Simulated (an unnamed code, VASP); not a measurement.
# Pb in VASP and in the unnamed code

INCAR

```
  PREC = Accurate
  ENCUT = 500
  EDIFF = 1E-6
  ISMEAR = -1
  SIGMA = 0.05
  LREAL = False
  LASPH = True
  NELM = 120
  ALGO = Normal
  ISIF = 2
  LWAVE = False
  LCHARG = False
  GGA = PS
  NBANDS = 13
  GGA_COMPAT = False
```

The input KPOINTS:

```
regular mesh
0
Gamma
  8 8 8
```

The input POSCAR:

```
Pb
1.0
    0.0247502000      2.4750200000      2.4750200000
    2.4750200000      0.0247502000      2.4750200000
    2.4997702000      2.4997702000      0.0000000000
Pb
1
Direct
    0.0000000000      0.0000000000      0.0000000000
```

File input.yaml:

```yaml
crystal:
  lattice:
    - [0.0247502, 2.47502, 2.47502]
    - [2.47502, 0.0247502, 2.47502]
    - [2.4997702, 2.4997702, 0.0]
  atoms:
    - { symbol: Pb, position: [0.0, 0.0, 0.0] }
hamiltonian:
  xc: pbesol
  pseudopotentials: { kind: paw }
kpoints:
  mp_grid: { grid: [8, 8, 8] }
  band_path:
    path:
      - [[0.0, 0.0, 0.0], [0.3725125, -0.3725125, 0.0], [0.250025, -0.495, -0.244975], [0.0, -0.5, -0.5], [0.25, -0.25, -0.5], [0.5, 0.0, 0.0], [0.6274875, 0.3725125, 0.0], [0.5, 0.5, 0.0], [0.0, 0.0, 0.0], [-0.3775125, -0.3775125, -0.755025], [0.0, 0.0, -0.5], [0.25, -0.25, -0.5]]
      - [[-0.250025, -0.505, -0.755025], [-0.3775125, -0.3775125, -0.755025]]
      - [[0.3775125, 0.3775125, -0.244975], [0.5, 0.5, 0.0]]
    npoints: 14
scf:
  occupations: { method: fermi_dirac, width: 0.05 }
  n_extra_bands: 6
output:
  forces: true
  stress: true
  eigenvalues: true
  fatbands: false
```

Alike in both runs: functional PBEsol; k mesh 8 × 8 × 8; occupations fermi-dirac, width 0.05 eV; no spin polarisation.

|  | VASP | unnamed code |
| --- | --- | --- |
| version | VASP 6.6.1 | unnamed code |
| potentials or method | VASP PAW PBE potentials, release 64 (Pb_d) | unnamed-code PAW |
| plane-wave cutoff (eV) | 500 | 420 |
| valence electrons in the cell | 14 | 14 |
| task | single point | band structure |

The unnamed code gave:

```
gap on the k mesh at the Fermi level (eV)                     : none
pressure (GPa)                                                : -0.3
traceless stress, the component that is largest in VASP (GPa) : -0.53
```

**Question.** Estimate VASP's values.

**Answer.** gap on the k mesh at the Fermi level (eV): none; pressure (GPa): -0.4; traceless stress, the component that is largest in VASP (GPa): -0.54.

VASP's potentials were made for PBE, not for PBEsol. A gap of «none» marks a metal or a gap that the smearing closes. With one functional, cell and mesh, what is left measures potentials, basis and numerics.

Neither program's run includes spin-orbit coupling.

Time and hardware:

|  | VASP | unnamed code |
| --- | --- | --- |
| wall time | not given | 1.5 s |
| run on | 1 core | 2 threads |
| processor | Intel Xeon 8259CL | Intel Xeon Platinum 8488C (Sapphire Rapids) |
| launch command | `mpirun -np 1 vasp_std > vasp.out` | `dft run input.yaml --threads 2 --pin off --max-ram 5632MiB --backend cpu --events-out ev --progress --plain --runs-dir out` |

Each time is that of a single run on a host shared with other jobs, which can slow it. A time includes anything else that the run computed. The unnamed code was a development build. These times show the scale of the cost.
